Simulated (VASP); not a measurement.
Here is a VASP 6.6.1 calculation.

INCAR

```
PREC = Accurate
ENCUT = 600
EDIFF = 1E-6
ISMEAR = 0
SIGMA = 0.05
LREAL = F
LASPH = T
NELM = 200
ALGO = Normal
ISIF = 2
LWAVE = F
LCHARG = F
ISPIN = 2
MAGMOM = 1.11 0.12
LORBIT = 11
NUPDOWN = 2.2
LMAXMIX = 4
LDAU = T
LDAUTYPE = 2
LDAUL = 2 -1
LDAUU = 7 0
LDAUJ = 0 0
LDAUPRINT = 1
NBANDS = 19
GGA_COMPAT = F
```

KPOINTS

```
regular mesh
0
Gamma
  7 7 7
```

File POSCAR:

```
TaN
1.0
    2.9380011100      0.0000000000      0.0000000000
   -1.4690005500      2.5443836000      0.0000000000
    0.0000000000      0.0000000000      2.8830022100
Ta N
1 1
Direct
    0.3333333333      0.6666666667      0.5000000000
    0.0000000000      0.0000000000      0.0000000000
```

Potentials or basis: VASP PAW LDA potentials, release 64 (Ta_pv, N).

Launch:

```console
$ cat potpaw_LDA.64/Ta_pv/POTCAR potpaw_LDA.64/N/POTCAR > POTCAR
$ mpirun -np 1 vasp_std > vasp.out
```

(1) What does it give for the pressure?

Results:

(1) 43.3 GPa.

Caveat: the cell stands under pressure; the total moment is fixed, so each spin has its own Fermi level and the state may be an excited one.

Cost: the LDA+U single point behind this (2 atoms in its input) took 26 s (wall time) on one MPI rank of Intel Xeon 8481C. The host was shared, so the time is rough.
